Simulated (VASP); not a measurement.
# Rb (P-1) in VASP: a series of runs

Runs on Rb. Level: PBE. Tasks: single point.

Everything below comes from runs of VASP 6.6.1. Logs are shortened: lines on timing, memory, paths and dates and some standing lists are left out, and cuts for length are marked.

### Step 1. The cell of the first run

The typed cell holds 2 atoms: a = 4.232 Å, b = 4.741 Å, c = 8.291 Å, α = 103.88°, β = 97.82°, γ = 91.47°.

### Step 2. Single point, PBE (K replaced by Rb, lengths x 1.050, strained)

File INCAR:

```
SYSTEM = Rb
ALGO     = Normal         ! electronic algorithm
EDIFF    = 1E-6           ! SCF threshold, eV
ENCUT    = 500            ! plane-wave cutoff, eV
GGA      = PE             ! functional
GGA_COMPAT= .FALSE.      
ISIF     = 2              ! what is computed and relaxed
ISMEAR   = 0              ! smearing method
LASPH    = .TRUE.         ! aspherical terms in the spheres
LCHARG   = .FALSE.        ! write CHGCAR
LREAL    = .FALSE.        ! projectors in reciprocal space
LWAVE    = .FALSE.        ! write WAVECAR
NBANDS   = 16             ! bands
NELM     = 120            ! most SCF steps
PREC     = Accurate       ! precision mode
SIGMA    = 0.1            ! smearing width, eV
```

File KPOINTS:

```
k-points
0
G
  4 4 2
  0 0 0
```

File POSCAR:

```
Rb
1.0
    4.2254630172     -0.0591119744      0.2352888393
   -0.0606159863      4.7402012490      0.0887502359
   -1.5976513908     -2.1565036180      7.8446566932
Rb
2
Direct
    0.3866258135      0.6146807839      0.7374982012
    0.6133741865      0.3853192161      0.2625017988
```

Potentials or basis: VASP PAW PBE potentials, release 64 (Rb_sv).

Command:

```sh
$ cat potpaw_PBE.64/Rb_sv/POTCAR > POTCAR
$ mpirun -np 1 vasp_std > vasp.out
```

OUTCAR:

```text
SYSTEM = Rb
   EDIFF = 1E-6
   ENCUT = 500
   GGA = PE
   ISIF = 2
   ISMEAR = 0
   LASPH = .TRUE.
   LREAL = .FALSE.
   NELM = 120
   PREC = Accurate

 ion  position               nearest neighbor table
   1  0.387  0.615  0.737-   2 4.08   2 4.65   2 4.72   2 4.93
   2  0.613  0.385  0.263-   1 4.08   1 4.65   1 4.72   1 4.93

  LATTYP: Found a triclinic cell.
 ALAT       =     4.2324216204
 B/A-ratio  =     1.5207022588
 C/A-ratio  =     2.1091982126
 COS(alpha) =     0.0014611963
 COS(beta)  =     0.3340230969
 COS(gamma) =     0.6765128599

  Lattice vectors:

 A1 = (  -4.2254630172,   0.0591119744,  -0.2352888393)
 A2 = (  -4.2860790035,   4.7993132234,  -0.1465386034)
 A3 = (  -2.5671956401,  -2.5245856566,  -8.1686957684)

Analysis of symmetry for initial positions (statically):
=====================================================================
 Subroutine PRICEL returns:
 Original cell was already a primitive cell.

 Routine SETGRP: Setting up the symmetry group for a
 triclinic supercell.

 Subroutine GETGRP returns: Found  2 space group operations
 (whereof  2 operations were pure point group operations)
 out of a pool of  2 trial point group operations.

The static configuration has the point symmetry S_2 .

Analysis of symmetry for dynamics (positions and initial velocities):
=====================================================================
 Subroutine PRICEL returns:
 Original cell was already a primitive cell.

 Routine SETGRP: Setting up the symmetry group for a
 triclinic supercell.

 Subroutine GETGRP returns: Found  2 space group operations
 (whereof  2 operations were pure point group operations)
 out of a pool of  2 trial point group operations.

The dynamic configuration has the point symmetry S_2 .

 Subroutine INISYM returns: Found  2 space group operations
 (whereof  2 operations are pure point group operations),
 and found     1 'primitive' translations

----------------------------------------------------------------------------------------

                                     Primitive cell

  volume of cell :     159.7265

  direct lattice vectors                    reciprocal lattice vectors
     4.225463017 -0.059111974  0.235288839     0.234003962  0.002089319  0.048231859
    -0.060615986  4.740201249  0.088750236    -0.000273518  0.209878819  0.057640183
    -1.597651391 -2.156503618  7.844656693    -0.007015507 -0.002437122  0.125376551
[... 78 lines left out ...]
   NELM   =    120;   NELMIN=  2; NELMDL= -5     # of ELM steps
   EDIFF  = 0.1E-05   stopping-criterion for ELM
   LREAL  =      F    real-space projection
   EDIFFG = 0.1E-04   stopping-criterion for IOM
   NSW    =      0    number of steps for IOM
   IBRION =     -1    ionic relax: 0-MD 1-quasi-New 2-CG
   NFREE  =      0    steps in history (QN), initial steepest desc. (CG)
   ISIF   =      2    stress and relaxation
   ISYM   =      2    0-nonsym 1-usesym 2-fastsym
   POTIM  = 0.5000    time-step for ionic-motion
   TEBEG  =    0.0;   TEEND  =   0.0 temperature during run
   PSTRESS=    0.0 pullay stress
   NELECT =      18.0000    total number of electrons
   NUPDOWN=      -1.0000    fix difference up-down
   EMIN   =  10.00;   EMAX   =-10.00  energy-range for DOS
   EFERMI =   0.00;   METHOD = LEGACY
   ISMEAR =     0;   SIGMA  =   0.10  broadening in eV -4-tet -1-fermi 0-gaus
   EFERMI_NEDOS =   21; number of points for ismear=-14 and -15
   IALGO  =     38    algorithm
   IMIX   =      4    mixing-type and parameters
     AMIX     =   0.40;   BMIX     =  1.00
     AMIX_MAG =   1.60;   BMIX_MAG =  1.00
  volume/ion in A,a.u.               =      79.86       538.94
  Fermi-wavevector in a.u.,A,eV,Ry     =   0.790751  1.494303  8.507557  0.625288
  Thomas-Fermi vector in A             =   1.896155
   LORBIT       =      0    0 simple, 1 ext, 2 COOP (PROOUT), +10 PAW based schemes
   GGA     = PE    functional components
   LHFCALC =     F    Hartree Fock is set to
   AEXX    =    0.0000 exact exchange contribution
   IVDW    =     0    specifies the selected vdW correction
   LEPSILON=     F    determine dielectric tensor
   LRPA    =     F    only Hartree local field effects (RPA)
 non-spin polarized calculation
 Gauss-broadening in eV      SIGMA  =   0.10
  energy-cutoff  :      500.00
  volume of cell :      159.73
 maximum number of plane-waves:      4077
 NGX is ok and might be reduce to    32

 number of electron      18.0000000 magnetization

 Free energy of the ion-electron system (eV)
  ---------------------------------------------------
  ext. energy  EPLUGINS =         0.00000000
  ---------------------------------------------------
  free energy    TOTEN  =        -1.64545614 eV

  energy without entropy =       -1.63473811  energy(sigma->0) =       -1.64009713

 E-fermi :   0.5115     XC(G=0):  -5.7812

 val. band max:        0.4827179019   @ k =   0.0000   0.5000   0.5000
 cond. band min:       0.5834198691   @ k =   0.5000   0.0000   0.5000
 fundamental gap:      0.1007019673
 Fermi energy:         0.5114801894

 k-point     1 :       0.0000    0.0000    0.0000
  band No.  band energies     occupation
      1     -28.6568      2.00000
      2     -28.6414      2.00000
      3     -12.8935      2.00000
      4     -12.6811      2.00000
      5     -12.6701      2.00000
      6     -12.6493      2.00000
[... 357 lines left out ...]
      3     -12.9071      2.00000
      4     -12.8971      2.00000
      5     -12.7599      2.00000
      6     -12.7484      2.00000
[... 8 lines left out ...]
     15       2.9464      0.00000
     16       3.3131      0.00000

------------------------ aborting loop because EDIFF is reached ----------------------------------------

  FORCE on cell =-STRESS in cart. coord.  units (eV):
  Direction    XX          YY          ZZ          XY          YZ          ZX
  --------------------------------------------------------------------------------------
  -------------------------------------------------------------------------------------
  Total        1.0408201      0.0487387      0.9222784     -0.0828002      0.1284144     -0.0007771
  in kB       10.4402087      0.4888856      9.2511469     -0.8305483      1.2880936     -0.0077950
  external PRESSURE =       6.7267470 kB  Pullay stress =       0.0000000 kB

 VOLUME and BASIS-vectors are now :
 -----------------------------------------------------------------------------
  energy-cutoff  :      500.00
  volume of cell :      159.73
      direct lattice vectors                 reciprocal lattice vectors
     4.225463017 -0.059111974  0.235288839     0.234003962  0.002089319  0.048231859
    -0.060615986  4.740201249  0.088750236    -0.000273518  0.209878819  0.057640183
    -1.597651391 -2.156503618  7.844656693    -0.007015507 -0.002437122  0.125376551

 POSITION                                       TOTAL-FORCE (eV/Angst)
 -----------------------------------------------------------------------------------
      0.41815      1.30044      5.93094        -0.059679      0.022560      0.206315
      2.14905      1.22415      2.23775         0.059679     -0.022560     -0.206315
 -----------------------------------------------------------------------------------
    total drift:                                0.000000     -0.000000      0.000000

  FREE ENERGIE OF THE ION-ELECTRON SYSTEM (eV)
  ---------------------------------------------------
  free  energy   TOTEN  =        -1.6454561447 eV

  energy  without entropy=       -1.6347381112  energy(sigma->0) =       -1.64009713
```

Wall time 71 s (1 thread of AMD EPYC 7R13, shared host); peak memory 0.2 GiB.

Results:

```yaml
Free_energy: -1.6455 eV
Pressure: 0.7 GPa
Largest_force: 0.216 eV/Å
Band_gap_on_the_k_mesh: zero (bands 9 and 10 overlap by 2.15 eV)
```

Forces on the atoms (eV/Å):
```
Rb  -0.060  0.023  0.206
Rb   0.060 -0.023 -0.206
```

Caveat: the k points lie up to 0.39 Å⁻¹ apart, too coarse for converged energies and pressures of a metal; the cell differs from its parent crystal (K replaced by Rb, lengths x 1.050, strained).

### Step 3. Single point, PBE (K replaced by Rb, lengths x 1.050, strained)

File INCAR:

```
ALGO = Normal
EDIFF = 1E-6
ENCUT = 500
GGA = PE
GGA_COMPAT = F
ISIF = 2
ISMEAR = 0
LASPH = T
LCHARG = F
LREAL = F
LWAVE = F
NBANDS = 16
NELM = 120
PREC = Accurate
SIGMA = 0.1
```

File KPOINTS:

```
k-points
0
Gamma
  10 10 6
```

POSCAR is that of step 2.

Potentials or basis: VASP PAW PBE potentials, release 64 (Rb_sv).

Command:

```sh
$ cat potpaw_PBE.64/Rb_sv/POTCAR > POTCAR
$ mpirun -np 1 vasp_std > vasp.out
```

Wall time 16 min (1 thread of AMD EPYC 7R13, shared host); peak memory 0.63 GiB.

It converged, with:

- Free energy: -1.6473 eV
- Pressure: 0.7 GPa
- Largest force: 0.215 eV/Å
- Band gap on the k mesh: zero (bands 9 and 10 overlap by 2.18 eV)

Forces on the atoms (eV/Å):
```
Rb  -0.065  0.021  0.204
Rb   0.065 -0.021 -0.204
```

Stress tensor (GPa, compression positive):
```
 1.19 -0.05 -0.10
-0.05 -0.03 -0.04
-0.10 -0.04  0.90
```

Levels at points of the mesh, in eV from the Fermi level:
| k point | band 7 | band 8 | band 9 | band 10 | band 11 | band 12 |
| --- | --- | --- | --- | --- | --- | --- |
| (0.00, 0.00, 0.00) | -13.02 | -13.00 | -2.18 | 0.09 | 0.67 | 2.40 |
| (0.50, 0.00, 0.00) | -13.04 | -13.03 | 0.01 | 0.39 | 0.82 | 2.03 |
| (0.00, 0.50, 0.00) | -13.02 | -13.00 | -0.40 | 0.03 | 0.61 | 1.27 |
| (0.50, 0.50, 0.00) | -13.11 | -13.04 | 0.74 | 1.00 | 1.63 | 1.79 |
| (0.00, 0.00, 0.50) | -13.03 | -13.00 | -1.50 | -1.38 | 1.96 | 2.00 |
| (0.50, 0.00, 0.50) | -13.05 | -13.02 | 0.20 | 0.59 | 0.66 | 1.23 |
| (0.00, 0.50, 0.50) | -13.02 | -13.00 | -0.30 | 0.10 | 0.48 | 1.01 |
| (0.50, 0.50, 0.50) | -13.10 | -13.05 | 0.76 | 0.93 | 1.67 | 1.86 |

Caveat: the cell differs from its parent crystal (K replaced by Rb, lengths x 1.050, strained).

The gap in the log of VASP goes by the Fermi energy; the results here count the filled bands.